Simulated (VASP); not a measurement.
# LaC (Pm-3m) in VASP: a series of runs, part 2 of 2

VASP 6.6.1. The steps go on from the part before.

**4. Single point, PBE, non-collinear spin, zero start, spin-orbit coupling**

Contents of INCAR:

```
PREC = Accurate
ENCUT = 520
EDIFF = 1E-6
ISMEAR = 0
SIGMA = 0.05
LREAL = F
LASPH = T
NELM = 150
ALGO = Normal
ISIF = 2
LWAVE = F
LCHARG = F
MAGMOM = 0 0 0 0 0 0
LORBIT = 11
LSORBIT = T
GGA_COMPAT = F
LORBMOM = T
LMAXMIX = 6
GGA = PE
NBANDS = 27
```

Contents of KPOINTS:

```
regular mesh
0
Gamma
  12 12 12
```

Contents of POSCAR:

```
LaC
1.0
    3.2809728104      0.0000000000      0.0000000000
    0.0000000000      3.2809728104      0.0000000000
    0.0000000000      0.0000000000      3.2809728104
La C
1 1
Direct
    0.0000000000      0.0000000000      0.0000000000
    0.5000000000      0.5000000000      0.5000000000
```

Potentials or basis: VASP PAW PBE potentials, release 64 (La, C).

Run with:

```
$ cat potpaw_PBE.64/La/POTCAR potpaw_PBE.64/C/POTCAR > POTCAR
$ mpirun -np 1 vasp_ncl > vasp.out
```

OUTCAR:

```text
PREC = Accurate
   ENCUT = 520
   EDIFF = 1E-6
   ISMEAR = 0
   LREAL = F
   LASPH = T
   NELM = 150
   ISIF = 2
   LORBIT = 11
   LSORBIT = T
   GGA = PE

 ion  position               nearest neighbor table
   1  0.000  0.000  0.000-   2 2.84   2 2.84   2 2.84   2 2.84   2 2.84   2 2.84   2 2.84   2 2.84

   2  0.500  0.500  0.500-   1 2.84   1 2.84   1 2.84   1 2.84   1 2.84   1 2.84   1 2.84   1 2.84

  LATTYP: Found a simple cubic cell.
 ALAT       =     3.2809728104

  Lattice vectors:

 A1 = (   3.2809728104,   0.0000000000,   0.0000000000)
 A2 = (   0.0000000000,   3.2809728104,   0.0000000000)
 A3 = (   0.0000000000,   0.0000000000,   3.2809728104)

Analysis of symmetry for initial positions (statically):
=====================================================================
 Subroutine PRICEL returns:
 Original cell was already a primitive cell.

 Routine SETGRP: Setting up the symmetry group for a
 simple cubic supercell.

 Subroutine GETGRP returns: Found 48 space group operations
 (whereof 48 operations were pure point group operations)
 out of a pool of 48 trial point group operations.

The static configuration has the point symmetry O_h .

Analysis of symmetry for dynamics (positions and initial velocities):
=====================================================================
 Subroutine PRICEL returns:
 Original cell was already a primitive cell.

 Routine SETGRP: Setting up the symmetry group for a
 simple cubic supercell.

 Subroutine GETGRP returns: Found 48 space group operations
 (whereof 48 operations were pure point group operations)
 out of a pool of 48 trial point group operations.

The dynamic configuration has the point symmetry O_h .

Analysis of structural, dynamic, and magnetic symmetry:
=====================================================================
 Subroutine PRICEL returns:
 Original cell was already a primitive cell.

 Routine SETGRP: Setting up the symmetry group for a
 simple cubic supercell.

 Subroutine GETGRP returns: Found 48 space group operations
 (whereof 48 operations were pure point group operations)
 out of a pool of 48 trial point group operations.

The overall configuration has the point symmetry O_h .

 Subroutine INISYM returns: Found 48 space group operations
 (whereof 48 operations are pure point group operations),
 and found     1 'primitive' translations

----------------------------------------------------------------------------------------

                                     Primitive cell

  volume of cell :      35.3190

  direct lattice vectors                    reciprocal lattice vectors
     3.280972810  0.000000000  0.000000000     0.304787652  0.000000000  0.000000000
     0.000000000  3.280972810  0.000000000     0.000000000  0.304787652  0.000000000
[... 870 lines left out ...]
  -------------------------------------------------------------------------------------
  Total       -0.0300663     -0.0300663     -0.0300663      0.0000000      0.0000000     -0.0000000
  in kB       -1.3639018     -1.3639018     -1.3639018      0.0000000      0.0000000     -0.0000000
  external PRESSURE =      -1.3639018 kB  Pullay stress =       0.0000000 kB

 VOLUME and BASIS-vectors are now :
 -----------------------------------------------------------------------------
  energy-cutoff  :      520.00
  volume of cell :       35.32
      direct lattice vectors                 reciprocal lattice vectors
     3.280972810  0.000000000  0.000000000     0.304787652  0.000000000  0.000000000
     0.000000000  3.280972810  0.000000000     0.000000000  0.304787652  0.000000000
     0.000000000  0.000000000  3.280972810     0.000000000  0.000000000  0.304787652

 POSITION                                       TOTAL-FORCE (eV/Angst)
 -----------------------------------------------------------------------------------
      0.00000      0.00000      0.00000         0.000000      0.000000      0.000000
      1.64049      1.64049      1.64049         0.000000      0.000000      0.000000
 -----------------------------------------------------------------------------------
    total drift:                                0.000000     -0.000000     -0.000000

  FREE ENERGIE OF THE ION-ELECTRON SYSTEM (eV)
  ---------------------------------------------------
  free  energy   TOTEN  =       -13.0254256698 eV

  energy  without entropy=      -13.0231829212  energy(sigma->0) =      -13.02430430

 orbital moment (x)

 # of ion     p       d       f       tot
 ------------------------------------------------
  1        -0.000   0.000   0.000   0.000
  2        -0.000   0.000   0.000  -0.000
 ------------------------------------------------
           -0.000   0.000   0.000   0.000

 orbital moment (y)

 # of ion     p       d       f       tot
 ------------------------------------------------
  1         0.000   0.000  -0.000  -0.000
  2        -0.000   0.000   0.000  -0.000
 ------------------------------------------------
           -0.000   0.000  -0.000  -0.000

 orbital moment (z)

 # of ion     p       d       f       tot
 ------------------------------------------------
  1         0.000   0.000  -0.000   0.000
  2         0.000   0.000   0.000   0.000
 ------------------------------------------------
            0.000   0.000  -0.000   0.000

 Spin-Orbit-Coupling matrix elements

 Ion:    1  E_soc:     -0.5899568
 l=   1
     0.0000000    -0.0973518    -0.0973518
    -0.0973518     0.0000000    -0.0973518
    -0.0973518    -0.0973518     0.0000000
 l=   2
     0.0000000    -0.0001969     0.0000000    -0.0001969    -0.0006557
    -0.0001969     0.0000000    -0.0004918    -0.0001969    -0.0001639
     0.0000000    -0.0004918     0.0000000    -0.0004918     0.0000000
    -0.0001969    -0.0001969    -0.0004918     0.0000000    -0.0001639
    -0.0006557    -0.0001639     0.0000000    -0.0001639     0.0000000
 l=   3
     0.0000000    -0.0000258     0.0000000     0.0000000     0.0000000    -0.0000009    -0.0000564
    -0.0000258     0.0000000    -0.0000430     0.0000000    -0.0000430    -0.0000688    -0.0000258
     0.0000000    -0.0000430     0.0000000    -0.0000353     0.0000035    -0.0000167     0.0000000
     0.0000000     0.0000000    -0.0000353     0.0000000    -0.0000353     0.0000000     0.0000000
     0.0000000    -0.0000430     0.0000035    -0.0000353     0.0000000    -0.0000167     0.0000000
    -0.0000009    -0.0000688    -0.0000167     0.0000000    -0.0000167     0.0000000    -0.0000009
    -0.0000564    -0.0000258     0.0000000     0.0000000     0.0000000    -0.0000009     0.0000000

 Ion:    2  E_soc:     -0.0001034
 l=   1
     0.0000000    -0.0000172    -0.0000172
    -0.0000172     0.0000000    -0.0000172
    -0.0000172    -0.0000172     0.0000000
 l=   2
     0.0000000     0.0000000     0.0000000     0.0000000     0.0000000
     0.0000000     0.0000000     0.0000000     0.0000000     0.0000000
     0.0000000     0.0000000     0.0000000     0.0000000     0.0000000
     0.0000000     0.0000000     0.0000000     0.0000000     0.0000000
     0.0000000     0.0000000     0.0000000     0.0000000     0.0000000
 l=   3
     0.0000000     0.0000000     0.0000000     0.0000000     0.0000000     0.0000000     0.0000000
     0.0000000     0.0000000     0.0000000     0.0000000     0.0000000     0.0000000     0.0000000
     0.0000000     0.0000000     0.0000000     0.0000000     0.0000000     0.0000000     0.0000000
     0.0000000     0.0000000     0.0000000     0.0000000     0.0000000     0.0000000     0.0000000
     0.0000000     0.0000000     0.0000000     0.0000000     0.0000000     0.0000000     0.0000000
     0.0000000     0.0000000     0.0000000     0.0000000     0.0000000     0.0000000     0.0000000
     0.0000000     0.0000000     0.0000000     0.0000000     0.0000000     0.0000000     0.0000000

 total charge

# of ion       s       p       d       f       tot
--------------------------------------------------
    1        2.032   5.630   0.798   0.224   8.684
    2        0.913   1.274   0.000   0.000   2.187
--------------------------------------------------
tot          2.945   6.904   0.798   0.224  10.871

 magnetization (x)

# of ion       s       p       d       f       tot
--------------------------------------------------
    1        0.000  -0.000  -0.000   0.000   0.000
    2       -0.000   0.000   0.000   0.000  -0.000
--------------------------------------------------
tot          0.000  -0.000  -0.000   0.000   0.000

 magnetization (y)

# of ion       s       p       d       f       tot
--------------------------------------------------
    1        0.000   0.000  -0.000   0.000   0.000
    2        0.000   0.000   0.000   0.000   0.000
--------------------------------------------------
tot          0.000   0.000  -0.000   0.000   0.000

 magnetization (z)

# of ion       s       p       d       f       tot
--------------------------------------------------
    1       -0.000  -0.000   0.000   0.000  -0.000
    2        0.000  -0.000   0.000   0.000  -0.000
--------------------------------------------------
tot         -0.000  -0.000   0.000   0.000  -0.000
```

Run time: 1.9 min. Hardware: 1 thread of Intel Xeon 8481C, shared host; peak memory 0.3 GiB.

What came out:

```yaml
Free_energy: -13.0254 eV
Pressure: -0.1 GPa
Net_moment: 0.00 μB per cell
Valence_electrons_inside_the_program's_atomic_spheres: La 8.68; C 2.19
```

Moments on the atoms (μB; x, y, z):
```
La  0.00 0.00 0.00
C   0.00 0.00 0.00
```

**5. The runs side by side**

| level | spin | U | gap on the mesh (eV) | pressure (GPa) |
| --- | --- | --- | --- | --- |
| r2SCAN | off | - | none | 0.2 |
| RPBE+U | off | La f U = 3.0 eV | none | 4.8 |
| PBE | non-collinear, zero start, SOC | - | - | -0.1 |

Alike in all rows: task single point; potentials or basis VASP PAW PBE potentials, release 64 (La, C); cell as given; k mesh 12 × 12 × 12; cutoff (eV) 520; smearing gaussian 0.05 eV.

The pressure there spans -0.1 GPa (PBE) to 4.8 GPa (RPBE+U); a positive pressure means that this level wants a larger cell, a negative one a smaller.

Caveats: the PAW data sets were made with another functional, which shifts forces and pressure a little (at least some runs); spin-orbit coupling is left out, which moves the levels of the heavy elements (at least some runs); an odd number of electrons without spin polarisation forces a metal (at least some runs); a magnetic or distorted state may lie lower (at least some runs); the cell stands under pressure (at least some runs); U without spin polarisation on a metal has little footing (at least some runs); the U is typed as a test and isn't derived for this compound (at least some runs).

Absolute energies hang on the potentials; compare differences alone.
